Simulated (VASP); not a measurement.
Set up this calculation in VASP 6.6.1, as the native input.

```
Task                               : single point
Functional                         : HSE06
Potentials or basis                : VASP PAW PBE potentials, release 64 (Hf_pv, O)
Cutoff                             : 520 eV
k mesh                             : 6 × 6 × 1
Occupations                        : gaussian, width 0.01 eV
Spin                               : no spin polarisation
Dipole correction                  : yes
Grid for exact exchange (PRECFOCK) : Normal
Further INCAR settings             : ALGO = Normal; EDIFF = 1e-06; NBANDS = 18
Share of exact exchange            : 0.25
Screening parameter                : 0.2079 1/Å
```

The system is HfO2, a slab with vacuum.

```
CELL_PARAMETERS angstrom
2.97210 0.00000 0.00000
-1.48605 2.57391 0.00000
0.00000 0.00000 29.68409
ATOMIC_POSITIONS crystal
Hf 0.33333 0.66667 0.30319
O 0.66667 0.33333 0.34281
O 0.66667 0.33333 0.26358
```

This cell differs from its parent crystal: strain -4.0%.

These files were run (other wordings do the same):

POSCAR

```
HfO2
1.0
    2.9721009274      0.0000000000      0.0000000000
   -1.4860504637      2.5739149058      0.0000000000
    0.0000000000      0.0000000000     29.6840926408
Hf O
1 2
Direct
    0.3333333333      0.6666666667      0.3031926934
    0.6666666667      0.3333333333      0.3428069087
    0.6666666667      0.3333333333      0.2635784781
```

INCAR.step1

```
SYSTEM = HfO2
PREC = Accurate ; ENCUT = 520
EDIFF = 1E-5 ; ISMEAR = 0
SIGMA = 0.01 ; LREAL = .FALSE.
LASPH = .TRUE. ; NELM = 100
ALGO = Normal ; ISIF = 2
LWAVE = .TRUE. ; LCHARG = .FALSE.
LDIPOL = .TRUE. ; IDIPOL = 3
DIPOL = 0.5 0.5 0.303 ; GGA = PE
NBANDS = 18
```

INCAR.step2

```
SYSTEM = HfO2
PREC = Accurate ; ENCUT = 520
EDIFF = 1E-6 ; ISMEAR = 0
SIGMA = 0.01 ; LREAL = .FALSE.
LASPH = .TRUE. ; NELM = 100
ALGO = Normal ; ISIF = 2
LWAVE = .FALSE. ; LCHARG = .FALSE.
LDIPOL = .TRUE. ; IDIPOL = 3
DIPOL = 0.5 0.5 0.303 ; GGA = PE
LHFCALC = .TRUE. ; HFSCREEN = 0.2079
PRECFOCK = Normal ; ISTART = 1
NBANDS = 18
```

KPOINTS

```
Automatic mesh
0
G
  6 6 1
  0 0 0
```

Potentials or basis: VASP PAW PBE potentials, release 64 (Hf_pv, O).

Command:

```console
$ cat potpaw_PBE.64/Hf_pv/POTCAR potpaw_PBE.64/O/POTCAR > POTCAR
$ cp INCAR.step1 INCAR
$ mpirun -np 1 vasp_std > vasp.out
$ cp INCAR.step2 INCAR
$ mpirun -np 1 vasp_std > vasp.out
```

Results of the run:

```
Largest force          : 0.436 eV/Å
Band gap on the k mesh : 3.81 eV (least direct gap 4.00 eV)
```

Caveat: the cell differs from its parent crystal (strain -4.0%); the PAW data sets were made with another functional, which shifts forces and pressure a little; spin-orbit coupling is left out, which moves the levels of the heavy elements.

Run time: 27 min on 1 thread of AMD EPYC 7R13 Processor (Zen 3) (shared host), peak memory 0.47 GiB.
